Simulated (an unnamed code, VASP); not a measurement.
One calculation of HfH8, two programs

```
Hf H
1.0
     3.59676    0.00000    0.00000
    -1.79838    3.11488    0.00000
     0.00000    0.00000    5.76479
Hf H
1 8
Direct
  0.00000 0.00000 0.50000
  0.61877 0.73891 0.00000
  0.26109 0.87986 0.00000
  0.12014 0.38123 0.00000
  0.73891 0.61877 0.00000
  0.87986 0.26109 0.00000
  0.38123 0.12014 0.00000
  0.33333 0.66667 0.50000
  0.66667 0.33333 0.50000
```

Alike in both runs: functional PBE; k mesh 6 × 6 × 4; occupations gaussian, width 0.1 eV; no spin polarisation.

The unnamed code relaxed the structure, and its values are those at the end. VASP's run is a single point on that final structure, the one shown.

|  | VASP | unnamed code |
| --- | --- | --- |
| version | VASP 6.6.1 | unnamed code |
| potentials or method | VASP PAW PBE potentials, release 64 (Hf_pv, H) | scalar-relativistic, plane waves, PAW |
| plane-wave cutoff (eV) | 500 | 420 |
| valence electrons in the cell | 18 | 34 |

VASP gave:

| Item | Value |
| --- | --- |
| gap on the k mesh at the Fermi level (eV) | none |
| pressure (GPa) | -0.5 |

**Question.** Which values does the unnamed code return?

**Answer.** gap on the k mesh at the Fermi level (eV): none; pressure (GPa): 0.1.

A gap of «none» marks a metal or a gap that the smearing closes. With one functional, cell and mesh, what is left measures potentials, basis and numerics. VASP's potentials hold 18 valence electrons a cell and the unnamed code's 34, so a difference there can come from the potentials and not from the codes.

Neither program's run includes spin-orbit coupling.

Run times:

- unnamed code: 31 s of wall time on 1 thread of an Intel Xeon at 2.7 GHz, started by `dft run input.yaml --threads 1 --pin off --max-ram 2560MiB --backend cpu --events-out ev --progress --plain --runs-dir out`.

Each run was timed once on a host shared with other jobs, which can slow it. The unnamed code's time covers its whole relaxation, of 10 steps. The unnamed code was a development build.
